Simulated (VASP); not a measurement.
## Zn: single point with PBEsol

Zn, a slab with vacuum:

```
CELL_PARAMETERS angstrom
2.58974 0.00000 0.00000
0.00000 4.91584 0.00000
0.00000 0.00000 21.23320
ATOMIC_POSITIONS crystal
Zn 0.75000 0.75000 0.38768
Zn 0.25000 0.25000 0.38746
Zn 0.25000 0.75000 0.50008
Zn 0.75000 0.25000 0.49992
Zn 0.75000 0.75000 0.61254
Zn 0.25000 0.25000 0.61232
```

| Property | Result |
| --- | --- |
| Program | VASP 6.6.1 |
| Task | single point |
| Functional | PBEsol |
| Potentials or basis | VASP PAW PBE potentials, release 64 (Zn) |
| Cutoff | 520 eV |
| k mesh | 16 × 8 × 1 |
| Occupations | fermi-dirac, width 0.05 eV |
| Spin | no spin polarisation |

| Item | Value |
| --- | --- |
| Largest force | 0.018 eV/Å |
| Band gap on the k mesh | zero (bands 36 and 37 overlap by 2.44 eV) |

Forces on the atoms (eV/Å):
```
Zn   0.000  0.000 -0.016
Zn   0.000  0.000 -0.009
Zn   0.000  0.000 -0.003
Zn   0.000  0.000 -0.002
Zn   0.000  0.000  0.012
Zn   0.000  0.000  0.018
```

Levels at points of the mesh, in eV from the Fermi level:
| k point | band 32 | band 33 | band 34 | band 35 | band 36 | band 37 | band 38 | band 39 | band 40 | band 41 |
| --- | --- | --- | --- | --- | --- | --- | --- | --- | --- | --- |
| (0.00, 0.00, 0.00) | -6.54 | -4.50 | -2.72 | -2.32 | -1.74 | -1.03 | -1.02 | 0.96 | 1.72 | 2.13 |
| (0.50, 0.00, 0.00) | -3.17 | -1.63 | -1.63 | 0.58 | 0.58 | 2.87 | 2.87 | 3.96 | 3.96 | 4.31 |
| (0.00, 0.50, 0.00) | -6.67 | -5.81 | -5.81 | -3.24 | -3.24 | 0.06 | 0.06 | 3.56 | 3.56 | 5.37 |
| (0.50, 0.50, 0.00) | -1.98 | -1.55 | -1.55 | -0.98 | -0.98 | 1.08 | 1.09 | 2.53 | 2.53 | 2.71 |

It took 16 min on 1 thread of Intel Xeon 8481C (shared host), peak memory 0.59 GiB.

Caveat: the PAW data sets were made with another functional, which shifts forces and pressure a little.
